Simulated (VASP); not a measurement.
Input of a VASP 6.6.1 run:

Contents of INCAR:

```
SYSTEM = PbO
ALGO     = Normal         ! electronic algorithm
EDIFF    = 1E-6           ! SCF threshold, eV
ENCUT    = 600            ! plane-wave cutoff, eV
GGA      = PE             ! functional
GGA_COMPAT= .False.      
ISIF     = 2              ! what is computed and relaxed
ISMEAR   = 0              ! smearing method
LASPH    = .True.         ! aspherical terms in the spheres
LCHARG   = .False.        ! write CHGCAR
LREAL    = .False.        ! projectors in reciprocal space
LWAVE    = .False.        ! write WAVECAR
NBANDS   = 17             ! bands
NELM     = 120            ! most SCF steps
PREC     = Accurate       ! precision mode
SIGMA    = 0.01           ! smearing width, eV
```

File KPOINTS:

```
k-points
0
Gamma
  2 2 2
  0 0 0
```

Contents of POSCAR:

```
PbO
1.0
    0.0000000000      2.7987768025      2.7987768025
    2.7987768025      0.0000000000      2.7987768025
    2.7987768025      2.7987768025      0.0000000000
Pb O
1 1
Direct
    0.0000000000      0.0000000000      0.0000000000
    0.2500000000      0.2500000000      0.2500000000
```

Potentials or basis: VASP PAW PBE potentials, release 64 (Pb_d, O).

Launch:

```bash
$ cat potpaw_PBE.64/Pb_d/POTCAR potpaw_PBE.64/O/POTCAR > POTCAR
$ mpirun -np 1 vasp_std > vasp.out
```

Q: Predict the pressure.

A: 3.5 GPa.

Q: Predict the band gap on the k mesh.

A: 0.66 eV, direct.

Caveat: the k points lie up to 0.97 Å⁻¹ apart; spin-orbit coupling is left out, which moves the levels of the heavy elements. PBE gaps usually lie below the measured ones, often by a third to a half.

Timing: the PBE single point behind this (2 atoms in its input) took 13 s of wall time on one MPI rank of Intel Xeon Platinum 8375C (Ice Lake). The host was shared, so the time is rough.
